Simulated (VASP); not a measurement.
A run of VASP 6.6.1 is set up as follows.

Contents of INCAR:

```
SYSTEM = B17HN18
PREC     = Accurate       ! precision mode
ENCUT    = 520            ! plane-wave cutoff, eV
EDIFF    = 1E-6           ! SCF threshold, eV
ISMEAR   = -1             ! smearing method
SIGMA    = 0.01           ! smearing width, eV
LREAL    = Auto         
LASPH    = .True.         ! aspherical terms in the spheres
NELM     = 60             ! most SCF steps
ALGO     = Normal         ! electronic algorithm
ISIF     = 2              ! what is computed and relaxed
LWAVE    = .False.        ! write WAVECAR
LCHARG   = .False.        ! write CHGCAR
GGA      = PE             ! functional
IBRION   = 2              ! ionic algorithm
NSW      = 100            ! ionic steps
EDIFFG   = -0.03          ! ionic threshold
```

The input KPOINTS:

```
Automatic mesh
0
Gamma
  1 1 1
  0.25 0.25 0.25
```

File POSCAR:

```
B17HN18
1.0
    7.4650312800      0.0000000000      0.0000000000
   -3.7325156400      6.4649067300      0.0000000000
    0.0000000000      0.0000000000      6.4954828800
B N H
17 18 1
Direct
    0.1111111100      0.2222222200      0.2500000000
    0.2222222200      0.1111111100      0.7500000000
    0.1111111100      0.5555555600      0.2500000000
    0.2222222200      0.4444444400      0.7500000000
    0.1111111100      0.8888888900      0.2500000000
    0.2222222200      0.7777777800      0.7500000000
    0.4444444400      0.2222222200      0.2500000000
    0.5555555600      0.1111111100      0.7500000000
    0.4444444400      0.5555555600      0.2500000000
    0.4444444400      0.8888888900      0.2500000000
    0.5555555600      0.7777777800      0.7500000000
    0.7777777800      0.2222222200      0.2500000000
    0.8888888900      0.1111111100      0.7500000000
    0.7777777800      0.5555555600      0.2500000000
    0.8888888900      0.4444444400      0.7500000000
    0.7777777800      0.8888888900      0.2500000000
    0.8888888900      0.7777777800      0.7500000000
    0.1111111100      0.2222222200      0.7500000000
    0.2222222200      0.1111111100      0.2500000000
    0.1111111100      0.5555555600      0.7500000000
    0.2222222200      0.4444444400      0.2500000000
    0.1111111100      0.8888888900      0.7500000000
    0.2222222200      0.7777777800      0.2500000000
    0.4444444400      0.2222222200      0.7500000000
    0.5555555600      0.1111111100      0.2500000000
    0.4444444400      0.5555555600      0.7500000000
    0.5555555600      0.4444444400      0.2500000000
    0.4444444400      0.8888888900      0.7500000000
    0.5555555600      0.7777777800      0.2500000000
    0.7777777800      0.2222222200      0.7500000000
    0.8888888900      0.1111111100      0.2500000000
    0.7777777800      0.5555555600      0.7500000000
    0.8888888900      0.4444444400      0.2500000000
    0.7777777800      0.8888888900      0.7500000000
    0.8888888900      0.7777777800      0.2500000000
    0.5233420000      0.3800170000      0.7500000000
```

Potentials or basis: VASP PAW PBE potentials, release 64 (B, N, H).

Run with:

```bash
$ cat potpaw_PBE.64/B/POTCAR potpaw_PBE.64/N/POTCAR potpaw_PBE.64/H/POTCAR > POTCAR
$ mpirun -np 1 vasp_std > vasp.out
```

Question: What does it give for the energy gained by relaxing?

Answer: 11.9 meV/atom.

Question: What does it give for the band gap on the k mesh?

Answer: 0.02 eV.

Step by step:
```
step  energy change (eV)  largest force (eV/Å)  pressure (GPa)
   1              0.0000                3.1227            8.80
   2              1.4183                7.9302           12.20
   3             -0.2915                1.1623            9.26
   4             -0.3653                1.2288           10.09
   5             -0.3776                0.7361            9.84
   6             -0.4059                0.4573           10.24
   7             -0.4111                0.3917           10.11
   8             -0.4125                0.4535           10.27
   9             -0.4188                0.1987           10.19
  10             -0.4220                0.1314           10.21
  11             -0.4221                0.1532           10.21
  12             -0.4245                0.1281           10.18
  13             -0.4254                0.1226           10.15
  14             -0.4274                0.0766           10.08
  15             -0.4275                0.0773           10.06
  16             -0.4277                0.0444           10.04
  17             -0.4278                0.0141           10.05
```

Time and hardware: the PBE relaxation behind this (36 atoms in its input) took 30 min on one MPI rank of Intel Xeon Platinum 8488C (Sapphire Rapids). The host was shared with other jobs, which can slow a run.
